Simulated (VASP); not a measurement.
Ge, 4 atoms in the cell. It takes space group Fd-3m (No. 227, cubic). Conventional cell: a = 5.761 Å, b = 5.761 Å, c = 5.761 Å, α = 90.00°, β = 90.00°, γ = 90.00°. Ge (site symmetry -43m) has 4 Ge at 2.49 Å within 3.3 Å. 

* Program: VASP 6.6.1
* Task: relaxation of cell and atoms
* Functional: PBE
* Potentials or basis: VASP PAW PBE potentials, release 64 (Ge_d)
* Cutoff: 600 eV
* k mesh: 10 × 10 × 8
* Occupations: gaussian, width 0.1 eV
* Spin: no spin polarisation
* Dipole correction: no
* Further INCAR settings: ALGO = Normal; EDIFF = 1e-07; IBRION = 2; EDIFFG = -0.015; NSW = 80; ISIF = 3

Potentials or basis: VASP PAW PBE potentials, release 64 (Ge_d).

Launch:

```bash
$ cat potpaw_PBE.64/Ge_d/POTCAR > POTCAR
$ mpirun -np 1 vasp_std > vasp.out
```

Hardware: 1 thread of Intel(R) Xeon(R) Platinum 8488C (Sapphire Rapids), on a shared host.

Problem. How long does it take, and how much memory?

Solution. Wall time 3.1 min on 1 thread of Intel(R) Xeon(R) Platinum 8488C (Sapphire Rapids) (shared host), peak memory 0.43 GiB. Counts: scf iterations 13, k points 105, ion steps 1.
